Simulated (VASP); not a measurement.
# InSb: single point with PBEsol

Crystal: InSb.

```
CELL_PARAMETERS angstrom
3.26004 -3.26004 0.00000
0.00000 3.26004 -3.26004
6.52008 6.52008 6.52008
ATOMIC_POSITIONS crystal
In 0.00000 0.00000 0.00000
In 0.33333 0.66667 0.33333
In 0.66667 0.33333 0.66667
Sb 0.00000 0.00000 0.25000
Sb 0.33333 0.66667 0.58333
Sb 0.66667 0.33333 0.91667
```

```
Program                : VASP 6.6.1
Task                   : single point
Functional             : PBEsol
Potentials or basis    : VASP PAW PBE potentials, release 64 (In_d, Sb)
Cutoff                 : 400 eV
k mesh                 : 6 × 6 × 3
Occupations            : fermi-dirac, width 0.05 eV
Spin                   : no spin polarisation
Dipole correction      : no
Further INCAR settings : ALGO = Normal; EDIFF = 1e-06; NBANDS = 36
```

* Pressure: 0.0 GPa
* Largest force: 0.003 eV/Å
* Band gap on the k mesh: zero (filled and empty bands touch)

Forces on the atoms (eV/Å):
```
In  -0.002 -0.002 -0.002
In  -0.002 -0.002 -0.002
In  -0.002 -0.002 -0.002
Sb   0.002  0.002  0.002
Sb   0.002  0.002  0.002
Sb   0.002  0.002  0.002
```

Levels at points of the mesh, in eV from the Fermi level:
| k point | band 24 | band 25 | band 26 | band 27 | band 28 | band 29 | band 30 | band 31 |
| --- | --- | --- | --- | --- | --- | --- | --- | --- |
| (0.00, 0.00, 0.00) | -0.84 | -0.41 | -0.04 | -0.04 | -0.04 | 0.56 | 0.56 | 2.89 |
| (0.50, 0.00, 0.00) | -2.23 | -2.23 | -1.42 | -1.42 | 1.23 | 1.25 | 1.61 | 1.61 |

Wall time 3.2 min on 1 thread of AMD EPYC 7R13 (shared host), peak memory 0.25 GiB.

Caveat: the PAW data sets were made with another functional, which shifts forces and pressure a little; spin-orbit coupling is left out, which moves the levels of the heavy elements.
